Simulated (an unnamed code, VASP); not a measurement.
## One calculation of ZrAl3B3N, two programs

```xyz
8
Lattice="3.4271 1.9786 2.5286 -3.4271 1.9786 2.5286 0.0000 -3.9572 2.5286" Properties=species:S:1:pos:R:3 pbc="T T T"
Zr    0.0000    0.0000    6.9449
Al    0.0000    1.5982    2.5967
Al   -1.3841   -0.7991    2.5967
Al    1.3841   -0.7991    2.5967
B     0.0000    1.0378    4.6693
B    -0.8987   -0.5189    4.6693
B     0.8987   -0.5189    4.6693
N     0.0000    0.0000    1.6008
```

Alike in both runs: functional PBE; k mesh 6 × 6 × 6; occupations gaussian, width 0.1 eV; no spin polarisation.

The unnamed code relaxed the structure, and its values are those at the end. VASP's run is a single point on that final structure, the one shown.

```csv
,VASP,unnamed code
version,VASP 6.6.1,unnamed code
potentials or method,"VASP PAW PBE potentials, release 64 (Zr_sv, Al, B, N)","scalar-relativistic, plane waves, PAW"
plane-wave cutoff (eV),520,420
valence electrons in the cell,35,35
```

```csv
,VASP,unnamed code,unnamed code less VASP
gap on the k mesh at the Fermi level (eV),none,none,-
pressure (GPa),-0.1,0.0,+0.04
rms of the force components (eV/Å),0.006,0.002,-0.0047
```

A gap of «none» marks a metal or a gap that the smearing closes.

Time and hardware:

|  | unnamed code | VASP |
| --- | --- | --- |
| wall time | 98 s | not given |
| run on | 1 thread | 1 core |
| processor | Intel Xeon at 2.5 GHz (Skylake/Cascade Lake) | Intel Xeon 6975P-C (Granite Rapids) |
| launch command | `dft run input.yaml --threads 1 --pin off --max-ram 2560MiB --backend cpu --events-out ev --progress --plain --runs-dir out` | `mpirun -np 1 vasp_std > vasp.out` |

Each time is that of a single run on a shared host, so it is rough. The unnamed code's time covers its whole relaxation, of 5 steps. The unnamed code was a development build.
